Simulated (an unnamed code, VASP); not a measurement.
One calculation of Zn2GeN2, two programs

```xyz
5
Lattice="4.0406 0.0000 0.0000 -2.0203 3.4993 0.0000 0.0000 0.0000 5.0851" Properties=species:S:1:pos:R:3 pbc="T T T"
Zn    0.0000    2.3329    0.0000
Zn    2.0203    1.1664    0.0000
Ge    0.0000    0.0000    2.5425
N     0.0000    0.0000    0.9356
N     0.0000    0.0000    4.1495
```

Alike in both runs: task single point; functional PBE; k mesh 6 × 6 × 4; occupations gaussian, width 0.1 eV; no spin polarisation.

```csv
,VASP,unnamed code
version,VASP 6.6.1,unnamed code
potentials or method,"VASP PAW PBE potentials, release 64 (Zn, Ge_d, N)","scalar-relativistic, plane waves, PAW"
plane-wave cutoff (eV),520,420
valence electrons in the cell,48,48
```

The unnamed code gave:

```
gap on the k mesh at the Fermi level (eV) : none
rms of the force components (eV/Å)        : 1.188
```

Question: Which values does VASP return?

Answer: gap on the k mesh at the Fermi level (eV): none; rms of the force components (eV/Å): 1.081.

Atom by atom the forces differ by 0.107 eV/Å (rms over components). A gap of «none» marks a metal or a gap that the smearing closes. The functional is the same, so the differences come from potentials, cutoffs and numerics.

Cost of the runs:

|  | VASP | unnamed code |
| --- | --- | --- |
| wall time | not given | 7.4 s |
| run on | 1 core | 1 thread |
| processor | virtual AMD Turin | Intel Xeon at 2.5 GHz (Skylake/Cascade Lake) |
| launch command | `mpirun -np 1 vasp_std > vasp.out` | `dft run input.yaml --threads 1 --pin off --max-ram 2560MiB --backend cpu --events-out ev --progress --plain --runs-dir out` |

Each time is that of a single run on a host shared with other jobs, which can slow it. A run may also have computed things that aren't shown. The unnamed code was a development build.
